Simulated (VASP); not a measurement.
# Si (Fmmm) in VASP: a series of runs

Runs on Si. Level: PBE. Tasks: single point, relaxation of cell and atoms.

Everything below comes from runs of VASP 6.6.1. Logs are shortened: lines on timing, memory, paths and dates and some standing lists are left out, and cuts for length are marked.

### 1 The cell of the first run

It takes space group Fmmm (No. 69, orthorhombic). Conventional cell: a = 4.927 Å, b = 10.402 Å, c = 11.182 Å, α = 90.00°, β = 90.00°, γ = 90.00°. Within 3.1 Å of Si (site symmetry m2m) lie 5 Si at 2.33 to 2.45 Å. Within 3.2 Å of Si (site symmetry 2) lie 6 Si at 2.45 to 3.11 Å.

The cell was generated, and may not be a known phase.

### 2 Single point, PBE

File INCAR:

```
PREC = Accurate ; ENCUT = 500
EDIFF = 1E-6 ; ISMEAR = 0
SIGMA = 0.1 ; LREAL = F
LASPH = T ; NELM = 120
ALGO = Normal ; ISIF = 2
LWAVE = F ; LCHARG = T
GGA = PE ; LELF = T
LVHAR = T ; NBANDS = 21
GGA_COMPAT = F
```

File KPOINTS:

```
regular mesh
0
Gamma
  4 4 4
```

File POSCAR:

```
Si
1.0
    0.0000000000      5.2011961674      5.5909612299
    2.4634604330      0.0000000000      5.5909612299
    2.4634604330      5.2011961674      0.0000000000
Si
6
Direct
    0.8878373918      0.1121626082      0.8878373918
    0.1121626082      0.8878373918      0.1121626082
    0.8611059500      0.8611059500      0.6388940500
    0.6388940500      0.6388940500      0.8611059500
    0.1388940500      0.1388940500      0.3611059500
    0.3611059500      0.3611059500      0.1388940500
```

Potentials or basis: VASP PAW PBE potentials, release 64 (Si).

Run with:

```sh
cat potpaw_PBE.64/Si/POTCAR > POTCAR
mpirun -np 1 vasp_std > vasp.out
```

OUTCAR:

```text
PREC = Accurate
   ENCUT = 500
   EDIFF = 1E-6
   ISMEAR = 0
   LREAL = F
   LASPH = T
   NELM = 120
   ISIF = 2
   GGA = PE

 ion  position               nearest neighbor table
   1  0.888  0.112  0.888-   2 2.33   4 2.45   6 2.45   5 2.45   3 2.45
   2  0.112  0.888  0.112-   1 2.33   4 2.45   6 2.45   5 2.45   3 2.45
   3  0.861  0.861  0.639-   1 2.45   2 2.45   6 2.46   6 2.46   4 2.48   5 3.11
   4  0.639  0.639  0.861-   1 2.45   2 2.45   5 2.46   5 2.46   3 2.48   6 3.11
   5  0.139  0.139  0.361-   1 2.45   2 2.45   4 2.46   4 2.46   6 2.48   3 3.11
   6  0.361  0.361  0.139-   1 2.45   2 2.45   3 2.46   3 2.46   5 2.48   4 3.11

  LATTYP: Found a face centered orthorhombic cell.
 ALAT       =     4.9269208660
 B/A-ratio  =     2.1113374088
 C/A-ratio  =     2.2695559283

  Lattice vectors:

 A1 = (   0.0000000000,   5.2011961674,   5.5909612299)
 A2 = (   2.4634604330,   0.0000000000,   5.5909612299)
 A3 = (   2.4634604330,   5.2011961674,   0.0000000000)

Analysis of symmetry for initial positions (statically):
=====================================================================
 Subroutine PRICEL returns:
 Original cell was already a primitive cell.

 Routine SETGRP: Setting up the symmetry group for a
 face centered orthorhombic supercell.

 Subroutine GETGRP returns: Found  8 space group operations
 (whereof  8 operations were pure point group operations)
 out of a pool of  8 trial point group operations.

The static configuration has the point symmetry D_2h.

Analysis of symmetry for dynamics (positions and initial velocities):
=====================================================================
 Subroutine PRICEL returns:
 Original cell was already a primitive cell.

 Routine SETGRP: Setting up the symmetry group for a
 face centered orthorhombic supercell.

 Subroutine GETGRP returns: Found  8 space group operations
 (whereof  8 operations were pure point group operations)
 out of a pool of  8 trial point group operations.

The dynamic configuration has the point symmetry D_2h.

 Subroutine INISYM returns: Found  8 space group operations
 (whereof  8 operations are pure point group operations),
 and found     1 'primitive' translations

----------------------------------------------------------------------------------------

                                     Primitive cell

  volume of cell :     143.2733

  direct lattice vectors                    reciprocal lattice vectors
     0.000000000  5.201196167  5.590961230    -0.202966524  0.096131733  0.089430060
     2.463460433  0.000000000  5.590961230     0.202966524 -0.096131733  0.089430060
     2.463460433  5.201196167  0.000000000     0.202966524  0.096131733 -0.089430060

  length of vectors
     7.636182885  6.109622311  5.755091561     0.241732198  0.241732198  0.241732198

  position of ions in fractional coordinates (direct lattice)
     0.887837392  0.112162608  0.887837392
     0.112162608  0.887837392  0.112162608
     0.861105950  0.861105950  0.638894050
     0.638894050  0.638894050  0.861105950
     0.138894050  0.138894050  0.361105950
     0.361105950  0.361105950  0.138894050

  ion indices of the primitive-cell ions
   primitive index   ion index
                 1           1
                 2           2
                 3           3
                 4           4
                 5           5
                 6           6

----------------------------------------------------------------------------------------

 KPOINTS: regular mesh

Automatic generation of k-mesh.
 Grid dimensions read from file:
 generate k-points for:    4    4    4

 Generating k-lattice:

  Cartesian coordinates                     Fractional coordinates (reciprocal lattice)
    -0.050741631  0.024032933  0.022357515     0.250000000 -0.000000000  0.000000000
     0.050741631 -0.024032933  0.022357515    -0.000000000  0.250000000 -0.000000000
     0.050741631  0.024032933 -0.022357515     0.000000000  0.000000000  0.250000000

  Length of vectors
     0.060433049  0.060433049  0.060433049

  Shift w.r.t. Gamma in fractional coordinates (k-lattice)
     0.000000000  0.000000000  0.000000000

 Subroutine IBZKPT returns following result:
 ===========================================

 Found     18 irreducible k-points:

 Following reciprocal coordinates:
            Coordinates               Weight
  0.000000  0.000000  0.000000      1.000000
  0.250000  0.000000  0.000000      8.000000
  0.500000  0.000000  0.000000      4.000000
  0.250000  0.250000  0.000000      2.000000
  0.500000  0.250000  0.000000      8.000000
 -0.250000  0.250000 -0.000000      4.000000
[... 10 lines left out ...]
 -0.250000  0.250000  0.500000      2.000000
  0.000000  0.500000  0.500000      1.000000
   k-points           NKPTS =     18   k-points in BZ     NKDIM =     18   number of bands    NBANDS=     21
   number of dos      NEDOS =    301   number of ions     NIONS =      6
   total plane-waves  NPLWV = 112896
   dimension x,y,z NGX =    56 NGY =   48 NGZ =   42
   dimension x,y,z NGXF=   112 NGYF=   96 NGZF=   84
   ions per type =               6
   NGX,Y,Z   is equivalent  to a cutoff of  12.19, 13.06, 12.13 a.u.
   NGXF,Y,Z  is equivalent  to a cutoff of  24.38, 26.12, 24.26 a.u.
 SYSTEM =  unknown system
   PREC   = accura    normal or accurate (medium, high low for compatibility)
   ISTART =      0    job   : 0-new  1-cont  2-samecut
   ICHARG =      2    charge: 1-file 2-atom 10-const
   ISPIN  =      1    spin polarized calculation?
   LNONCOLLINEAR =      F non collinear calculations
   LSORBIT =      F    spin-orbit coupling
   LASPH  =      T    aspherical Exc in radial PAW
   ENCUT  =  500.0 eV  36.75 Ry    6.06 a.u.  13.92 11.14 10.49*2*pi/ulx,y,z
   NELM   =    120;   NELMIN=  2; NELMDL= -5     # of ELM steps
   EDIFF  = 0.1E-05   stopping-criterion for ELM
   LREAL  =      F    real-space projection
[... 7 lines left out ...]
   TEBEG  =    0.0;   TEEND  =   0.0 temperature during run
   PSTRESS=    0.0 pullay stress
   NELECT =      24.0000    total number of electrons
   NUPDOWN=      -1.0000    fix difference up-down
   EMIN   =  10.00;   EMAX   =-10.00  energy-range for DOS
   EFERMI =   0.00;   METHOD = LEGACY
   ISMEAR =     0;   SIGMA  =   0.10  broadening in eV -4-tet -1-fermi 0-gaus
   EFERMI_NEDOS =   21; number of points for ismear=-14 and -15
   IALGO  =     38    algorithm
   IMIX   =      4    mixing-type and parameters
     AMIX     =   0.40;   BMIX     =  1.00
     AMIX_MAG =   1.60;   BMIX_MAG =  1.00
  volume/ion in A,a.u.               =      23.88       161.14
  Fermi-wavevector in a.u.,A,eV,Ry     =   0.902451  1.705385 11.080819  0.814417
  Thomas-Fermi vector in A             =   2.025656
   LORBIT       =      0    0 simple, 1 ext, 2 COOP (PROOUT), +10 PAW based schemes
   GGA     = PE    functional components
   LHFCALC =     F    Hartree Fock is set to
   AEXX    =    0.0000 exact exchange contribution
   IVDW    =     0    specifies the selected vdW correction
   LEPSILON=     F    determine dielectric tensor
   LRPA    =     F    only Hartree local field effects (RPA)
 non-spin polarized calculation
 Gauss-broadening in eV      SIGMA  =   0.10
  energy-cutoff  :      500.00
  volume of cell :      143.27
 maximum number of plane-waves:      3668
   NGX = 27   NGY = 23   NGZ = 21

 number of electron      24.0000001 magnetization

 Free energy of the ion-electron system (eV)
  ---------------------------------------------------
  ext. energy  EPLUGINS =         0.00000000
  ---------------------------------------------------
  free energy    TOTEN  =       -29.05686501 eV

  energy without entropy =      -29.03807335  energy(sigma->0) =      -29.04746918

 E-fermi :   4.5696     XC(G=0):  -8.4070

 val. band max:        4.4792853119   @ k =   0.5000   0.0000   0.2500
 cond. band min:       4.5929536358   @ k =   0.5000   0.2500   0.2500
 fundamental gap:      0.1136683239
 Fermi energy:         4.5696376092

 k-point     1 :       0.0000    0.0000    0.0000
  band No.  band energies     occupation
      1      -8.2139      2.00000
      2      -4.1695      2.00000
      3      -3.5504      2.00000
      4      -3.3872      2.00000
      5      -1.1236      2.00000
      6      -1.0054      2.00000
[... 13 lines left out ...]
     20       9.1696      0.00000
     21       9.2485      0.00000

 k-point     2 :       0.2500    0.0000    0.0000
  band No.  band energies     occupation
      1      -7.7877      2.00000
      2      -4.7529      2.00000
      3      -4.3674      2.00000
      4      -3.0530      2.00000
      5      -2.6460      2.00000
      6      -1.1541      2.00000
[... 13 lines left out ...]
     20       9.3485      0.00000
     21       9.6573      0.00000

 k-point     3 :       0.5000    0.0000    0.0000
  band No.  band energies     occupation
      1      -6.7348      2.00000
      2      -6.3266      2.00000
      3      -4.2276      2.00000
      4      -4.0463      2.00000
      5      -2.3860      2.00000
      6      -0.4402      2.00000
[... 13 lines left out ...]
     20       8.8037      0.00000
     21       9.2967      0.00000
[... 313 lines left out ...]
 k-point    17 :      -0.2500    0.2500    0.5000
  band No.  band energies     occupation
      1      -7.6763      2.00000
      2      -5.3545      2.00000
      3      -5.1330      2.00000
      4      -1.9422      2.00000
      5      -1.1082      2.00000
      6      -0.8400      2.00000
[... 13 lines left out ...]
     20       8.8697      0.00000
     21       9.0561      0.00000

 k-point    18 :       0.0000    0.5000    0.5000
  band No.  band energies     occupation
      1      -7.1674      2.00000
      2      -6.3745      2.00000
      3      -5.1237      2.00000
      4      -2.2091      2.00000
      5      -1.0162      2.00000
      6      -0.6146      2.00000
[... 13 lines left out ...]
     20       8.7309      0.00000
     21       9.3964      0.00000

------------------------ aborting loop because EDIFF is reached ----------------------------------------

  FORCE on cell =-STRESS in cart. coord.  units (eV):
  Direction    XX          YY          ZZ          XY          YZ          ZX
  --------------------------------------------------------------------------------------
  -------------------------------------------------------------------------------------
  Total       -0.0912506      0.0899758      0.2236741     -0.0000000      0.0000000      0.0000000
  in kB       -1.0204253      1.0061693      2.5012728     -0.0000000      0.0000000      0.0000000
  external PRESSURE =       0.8290056 kB  Pullay stress =       0.0000000 kB

 VOLUME and BASIS-vectors are now :
 -----------------------------------------------------------------------------
  energy-cutoff  :      500.00
  volume of cell :      143.27
      direct lattice vectors                 reciprocal lattice vectors
     0.000000000  5.201196167  5.590961230    -0.202966524  0.096131733  0.089430060
     2.463460433  0.000000000  5.590961230     0.202966524 -0.096131733  0.089430060
     2.463460433  5.201196167  0.000000000     0.202966524  0.096131733 -0.089430060

 POSITION                                       TOTAL-FORCE (eV/Angst)
 -----------------------------------------------------------------------------------
      2.46346      9.23563      5.59096         0.000000      0.020667     -0.000000
      2.46346      1.16676      5.59096         0.000000     -0.020667     -0.000000
      3.69519      7.80179      9.62882         0.000000      0.000000      0.006706
      3.69519      7.80179      7.14406         0.000000      0.000000     -0.006706
      1.23173      2.60060      1.55310        -0.000000      0.000000     -0.006706
      1.23173      2.60060      4.03786        -0.000000      0.000000      0.006706
 -----------------------------------------------------------------------------------
    total drift:                                0.000000      0.000000     -0.000000

  FREE ENERGIE OF THE ION-ELECTRON SYSTEM (eV)
  ---------------------------------------------------
  free  energy   TOTEN  =       -29.0568650094 eV

  energy  without entropy=      -29.0380733486  energy(sigma->0) =      -29.04746918
```

Run time: 1.8 min. Hardware: 1 thread of Intel Xeon 8481C, shared host; peak memory 0.31 GiB.

Results:

```yaml
Free_energy: -29.0569 eV
Pressure: 0.1 GPa
Largest_force: 0.021 eV/Å
Band_gap_on_the_k_mesh: zero (bands 12 and 13 overlap by 2.18 eV)
```

Forces on the atoms (eV/Å):
```
Si   0.000  0.021  0.000
Si   0.000 -0.021  0.000
Si   0.000  0.000  0.007
Si   0.000  0.000 -0.007
Si   0.000  0.000 -0.007
Si   0.000  0.000  0.007
```

Stress tensor (GPa, compression positive):
```
-0.10  0.00  0.00
 0.00  0.10  0.00
 0.00  0.00  0.25
```

Levels at points of the mesh, in eV from the Fermi level:
| k point | band 8 | band 9 | band 10 | band 11 | band 12 | band 13 | band 14 | band 15 | band 16 | band 17 |
| --- | --- | --- | --- | --- | --- | --- | --- | --- | --- | --- |
| (0.00, 0.00, 0.00) | -5.29 | -3.57 | -2.14 | -1.85 | 0.04 | 0.58 | 0.91 | 2.01 | 2.37 | 3.36 |
| (0.50, 0.00, 0.00) | -3.84 | -2.46 | -1.97 | -1.47 | 0.20 | 0.95 | 1.57 | 1.79 | 2.00 | 2.59 |
| (0.50, 0.50, 0.00) | -3.30 | -2.40 | -2.36 | -2.30 | -2.04 | -1.64 | 0.42 | 0.77 | 2.06 | 2.43 |
| (0.50, 0.00, 0.50) | -4.87 | -2.73 | -2.63 | -0.76 | 0.09 | 0.98 | 1.48 | 1.87 | 2.06 | 2.20 |
| (0.00, 0.50, 0.50) | -2.71 | -2.60 | -2.29 | -2.15 | -1.90 | -1.07 | 0.51 | 0.54 | 2.28 | 2.66 |

Caveat: the k points lie up to 0.38 Å⁻¹ apart, too coarse for converged energies and pressures of a metal.

### 3 Relaxation of cell and atoms, PBE

This run uses another cell than the first one, of 19.09 Å³/atom.

File INCAR:

```
SYSTEM = Si
PREC = Accurate ; ENCUT = 500
EDIFF = 1E-7 ; ISMEAR = 0
SIGMA = 0.1 ; LREAL = .False.
LASPH = .True. ; NELM = 120
ALGO = Normal ; ISIF = 3
LWAVE = .False. ; LCHARG = .False.
GGA = PE ; IBRION = 2
NSW = 90 ; EDIFFG = -0.04
GGA_COMPAT = .False. ; NELMIN = 4
```

File KPOINTS:

```
regular mesh
0
Gamma
  4 4 4
  0 0 0
```

File POSCAR:

```
Si
1.0
    0.0000000000      4.4736161100      5.4658047600
    2.3417248400      0.0000000000      5.4658047600
    2.3417248400      4.4736161100      0.0000000000
Si
6
Direct
    0.8727657700      0.1272342300      0.8727657700
    0.1272342300      0.8727657700      0.1272342300
    0.8541378600      0.8541378600      0.6458621400
    0.6458621400      0.6458621400      0.8541378600
    0.1458621400      0.1458621400      0.3541378600
    0.3541378600      0.3541378600      0.1458621400
```

Potentials or basis: VASP PAW PBE potentials, release 64 (Si).

Run with:

```sh
cat potpaw_PBE.64/Si/POTCAR > POTCAR
mpirun -np 1 vasp_std > vasp.out
```

OUTCAR:

```text
SYSTEM = Si
   PREC = Accurate
   ENCUT = 500
   EDIFF = 1E-7
   ISMEAR = 0
   LREAL = .False.
   LASPH = .True.
   NELM = 120
   ISIF = 3
   GGA = PE
   IBRION = 2
   NSW = 90
   EDIFFG = -0.04
   NELMIN = 4

 ion  position               nearest neighbor table
   1  0.873  0.127  0.873-   4 2.26   3 2.26   5 2.26   6 2.26   2 2.28
   2  0.127  0.873  0.127-   6 2.26   3 2.26   5 2.26   4 2.26   1 2.28
   3  0.854  0.854  0.646-   1 2.26   2 2.26   4 2.28   6 2.34   6 2.34
   4  0.646  0.646  0.854-   1 2.26   2 2.26   3 2.28   5 2.34   5 2.34
   5  0.146  0.146  0.354-   1 2.26   2 2.26   6 2.28   4 2.34   4 2.34
   6  0.354  0.354  0.146-   2 2.26   1 2.26   5 2.28   3 2.34   3 2.34

  LATTYP: Found a face centered orthorhombic cell.
 ALAT       =     4.6834496800
 B/A-ratio  =     1.9103935841
 C/A-ratio  =     2.3340935137

  Lattice vectors:

 A1 = (   0.0000000000,   4.4736161100,   5.4658047600)
 A2 = (   2.3417248400,   0.0000000000,   5.4658047600)
[... 645 lines left out ...]

[... ionic steps 4 to 12 ...]

--------------------------------------- Ionic step       13  -------------------------------------------

 number of electron      24.0000000 magnetization

------------------------ aborting loop because EDIFF is reached ----------------------------------------
[... 75 lines left out ...]
--------------------------------------- Ionic step       15  -------------------------------------------

 number of electron      24.0000000 magnetization

 Free energy of the ion-electron system (eV)
  ---------------------------------------------------
  ext. energy  EPLUGINS =         0.00000000
  ---------------------------------------------------
  free energy    TOTEN  =       -29.05430075 eV

  energy without entropy =      -29.03569941  energy(sigma->0) =      -29.04500008

 E-fermi :   4.5708     XC(G=0):  -8.4064

 val. band max:        4.4730367278   @ k =   0.5000   0.0000   0.2500
 cond. band min:       4.5998627611   @ k =   0.5000   0.2500   0.2500
 fundamental gap:      0.1268260333
 Fermi energy:         4.5708238859

 k-point     1 :       0.0000    0.0000    0.0000
  band No.  band energies     occupation
      1      -8.2148      2.00000
      2      -4.1910      2.00000
      3      -3.5615      2.00000
      4      -3.3799      2.00000
      5      -1.0929      2.00000
      6      -1.0045      2.00000
[... 364 lines left out ...]
  FREE ENERGIE OF THE ION-ELECTRON SYSTEM (eV)
  ---------------------------------------------------
  free  energy   TOTEN  =       -29.0543007489 eV

  energy  without entropy=      -29.0356994081  energy(sigma->0) =      -29.04500008

 reached required accuracy - stopping structural energy minimisation
```

CONTCAR:

```text
Si
   1.00000000000000
    -0.0000000000000000    5.2052352315115114    5.5983104801788013
     2.4586529742704868   -0.0000000000000000    5.5983104801788013
     2.4586529742704868    5.2052352315115114    0.0000000000000000
  Si
     6
Direct
     0.8878452239841050    0.1121547760158952    0.8878452239841050
     0.1121547760158952    0.8878452239841050    0.1121547760158952
     0.8609739651795086    0.8609739651795086    0.6390260348204914
     0.6390260348204914    0.6390260348204914    0.8609739651795086
     0.1390260348204914    0.1390260348204914    0.3609739651795085
     0.3609739651795085    0.3609739651795085    0.1390260348204914

  0.00000000E+00  0.00000000E+00  0.00000000E+00
  0.00000000E+00  0.00000000E+00  0.00000000E+00
  0.00000000E+00  0.00000000E+00  0.00000000E+00
  0.00000000E+00  0.00000000E+00  0.00000000E+00
  0.00000000E+00  0.00000000E+00  0.00000000E+00
  0.00000000E+00  0.00000000E+00  0.00000000E+00
```

It took 8.4 min on 1 thread of Intel Xeon (Emerald Rapids), shared host; peak memory 0.31 GiB.

What came out:

| Quantity | Value |
| --- | --- |
| Free energy | -29.0543 eV |
| Relaxed volume | 23.88 Å³/atom |
| Relaxed cell | a = 7.644 Å, b = 6.114 Å, c = 5.757 Å, α = 80.11°, β = 52.00°, γ = 47.89° |
| Space group after relaxing (to 0.1 Å) | Fmmm (No. 69) |
| Energy gained by relaxing | 280.5 meV/atom |
| Ionic steps | 15 |
| Pressure after relaxing | 0.1 GPa |
| Largest force after relaxing | 0.023 eV/Å |
| Band gap on the k mesh | zero (bands 12 and 13 overlap by 2.22 eV) |

Forces in eV/Å, atoms in the order of the input:
```
Si   0.000  0.023  0.000
Si   0.000 -0.023  0.000
Si   0.000  0.000  0.020
Si   0.000  0.000 -0.020
Si   0.000  0.000 -0.020
Si   0.000  0.000  0.020
```

The path:
| step | energy change (eV) | largest force (eV/Å) | pressure (GPa) | volume (Å³) |
| --- | --- | --- | --- | --- |
| 1 | 0.0000 | 2.9390 | 19.57 | 114.52 |
| 2 | -0.6097 | 3.1558 | -5.15 | 157.50 |
| 3 | -1.3917 | 0.9200 | 1.37 | 135.99 |
| 4 | -1.3924 | 0.8614 | 1.60 | 135.54 |
| 5 | -1.5025 | 0.6150 | -0.39 | 141.53 |
| 6 | -1.5025 | 0.6429 | -0.43 | 141.69 |
| 7 | -1.5676 | 0.4950 | -0.24 | 142.29 |
| 8 | -1.6433 | 0.1499 | -0.11 | 143.45 |
| 9 | -1.6465 | 0.0766 | -0.17 | 143.69 |
| 10 | -1.6660 | 0.0800 | -0.07 | 143.08 |
| 11 | -1.6709 | 0.1449 | 0.67 | 141.84 |
| 12 | -1.6768 | 0.1042 | 0.35 | 142.41 |
| 13 | -1.6812 | 0.0243 | -0.21 | 143.87 |
| 14 | -1.6817 | 0.0125 | -0.05 | 143.46 |
| 15 | -1.6829 | 0.0232 | 0.06 | 143.29 |

Final structure:
```xyz
6
Lattice="0.0000 5.2052 5.5983 2.4587 0.0000 5.5983 2.4587 5.2052 0.0000" Properties=species:S:1:pos:R:3 pbc="T T T"
Si    2.4587    9.2429    5.5983
Si    2.4587    1.1676    5.5983
Si    3.6880    7.8079    9.6400
Si    3.6880    7.8079    7.1549
Si    1.2293    2.6026    1.5566
Si    1.2293    2.6026    4.0417
```

Caveat: the k points lie up to 0.38 Å⁻¹ apart in the final cell, too coarse for converged energies and pressures of a metal; the volume moved by over 15 % at a fixed basis, so the end points are rough.

The gap in the log of VASP goes by the Fermi energy; the results here count the filled bands.